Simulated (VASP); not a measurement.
Runs of VASP 6.6.1 on Li. The structure is that of space group Fm-3m (No. 225), or close to it. The cells are those of the table. This isn't the form of Li at room conditions, which is bcc.

| task | cell | k mesh | gap on the mesh (eV) | pressure (GPa) |
| --- | --- | --- | --- | --- |
| single point | a = 2.745 Å, angles 60.0°, 1 atom | 18 × 18 × 18 | none | 7.3 |
| single point | a = 2.597 Å, angles 60.0°, 1 atom | 18 × 18 × 18 | none | (b) |
| single point | a = 3.055 Å, angles 60.0°, 1 atom | 18 × 18 × 18 | none | -0.1 |
| single point | a = 2.833 Å, angles 60.0°, 1 atom | 18 × 18 × 18 | none | 4.4 |
| single point | a = 2.945 Å, angles 60.0°, 1 atom | 18 × 18 × 18 | none | 1.7 |
| single point | a = 2.745 Å, angles 60.0°, 1 atom | 16 × 16 × 16 | none | 7.3 |
| relaxation of cell and atoms | relaxed to 11.25 GPa from a = 2.662 Å, angles 60.0°, 1 atom | 18 × 18 × 18 | none | 11.3 |
| single point | a = 2.662 Å, angles 60.0°, 1 atom | 18 × 18 × 18 | none | (a) |

Alike in all rows: level PBEsol; potentials or basis VASP PAW PBE potentials, release 64 (Li_sv); no spin polarisation; cutoff (eV) 750; smearing gaussian 0.1 eV.

Q: Fill in the values left out.

A: (a) 11.0; (b) 14.7.

Caveats: the PAW data sets were made with another functional, which shifts forces and pressure a little; the cell stands under pressure (at least some runs); the cell is relaxed towards a set pressure, so the run minimises the enthalpy, not the energy (at least some runs).

A gap of «none» marks levels without a gap at the run's occupations.

Wall-clock times: PBEsol cell relaxation, 37 s; PBEsol single point (7 runs), 6.9 to 55 s each. They ran on one MPI rank of Intel Xeon (Emerald Rapids) or Intel Xeon 8481C. Launch command: `mpirun -np 1 vasp_std > vasp.out`. This isn't a like-for-like benchmark. The hosts were shared, so the times are rough.
